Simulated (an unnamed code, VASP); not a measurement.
## One calculation of AlCo, two programs

```xyz
2
Lattice="2.8517 0.0000 0.0000 0.0000 2.8517 0.0000 0.0000 0.0000 2.8519" Properties=species:S:1:pos:R:3 pbc="T T T"
Al    1.4259    1.4259    1.4260
Co    0.0000    0.0000    0.0000
```

Change from the starting cell: species swapped into the CeAg type (P4/mmm, No. 123).

Alike in both runs: functional PBE; k mesh 20 × 20 × 20; occupations gaussian, width 0.1 eV; no spin polarisation.

The unnamed code relaxed the structure, and its values are those at the end. VASP's run is a single point on that final structure, the one shown.

|  | VASP | unnamed code |
| --- | --- | --- |
| version | VASP 6.6.1 | unnamed code |
| potentials or method | VASP PAW PBE potentials, release 64 (Al, Co) | scalar-relativistic, plane waves, PAW |
| plane-wave cutoff (eV) | 520 | 420 |
| valence electrons in the cell | 12 | 20 |

VASP gave:

| Quantity | Value |
| --- | --- |
| gap on the k mesh at the Fermi level (eV) | none |
| pressure (GPa) | -0.1 |

Task: Estimate the unnamed code's values.

Result: gap on the k mesh at the Fermi level (eV): none; pressure (GPa): 0.0.

A gap of «none» marks a metal or a gap that the smearing closes. VASP's potentials hold 12 valence electrons a cell and the unnamed code's 20, so a difference there can come from the potentials and not from the codes.

Cost of the runs:

|  | unnamed code | VASP |
| --- | --- | --- |
| wall time | 23 s | not given |
| run on | 1 thread | 1 core |
| processor | Arm Neoverse V2 | Intel Xeon Platinum 8375C (Ice Lake) |
| launch command | `dft run input.yaml --threads 1 --pin off --max-ram 2560MiB --backend cpu --events-out ev --progress --plain --runs-dir out` | `mpirun -np 1 vasp_std > vasp.out` |

Each time is that of a single run on a shared host, so it is rough. The unnamed code's time covers its whole relaxation, of 2 steps. The unnamed code was a development build.
